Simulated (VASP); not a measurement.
**IrPt3: single point with LDA**

The system is IrPt3.

```
Ir Pt
1.0
     4.76793    0.00000    0.00000
     0.00000    4.76793    0.00000
     0.00000    0.00000    4.76793
Ir Pt
1 3
Direct
  0.00000 0.00000 0.00000
  0.50000 0.00000 0.00000
  0.00000 0.00000 0.50000
  0.00000 0.50000 0.00000
```

* Program: VASP 6.6.1
* Task: single point
* Functional: LDA
* Potentials or basis: VASP PAW LDA potentials, release 64 (Ir, Pt)
* Cutoff: 500 eV
* k mesh: 6 × 6 × 6
* Occupations: gaussian, width 0.1 eV
* Spin: no spin polarisation
* Dipole correction: no
* Further INCAR settings: ALGO = Normal; EDIFF = 1e-06; NBANDS = 28

The pressure is 0.3 GPa. The band gap on the k mesh is zero (an odd number of electrons rules out a gap without spin polarisation).

Levels at points of the mesh, in eV from the Fermi level:
```csv
k point,band 15,band 16,band 17,band 18,band 19,band 20,band 21,band 22,band 23,band 24
"(0.00, 0.00, 0.00)",-1.30,-0.61,0.77,0.77,0.77,0.78,0.78,1.80,1.80,1.80
"(0.50, 0.00, 0.00)",-1.45,-1.30,-1.27,-1.04,0.09,0.09,0.60,0.77,3.73,3.73
"(0.50, 0.50, 0.00)",-1.95,-1.42,-1.35,-1.08,-0.64,-0.18,-0.18,0.07,0.07,2.83
"(0.50, 0.50, 0.50)",-2.61,-2.55,-1.10,-1.10,-0.97,-0.97,-0.97,0.81,0.81,0.81
```

Run time: 44 s on 1 thread of Intel(R) Xeon(R) Processor (Emerald Rapids) (shared host), peak memory 0.2 GiB.

Caveat: spin-orbit coupling is left out, which moves the levels of the heavy elements.
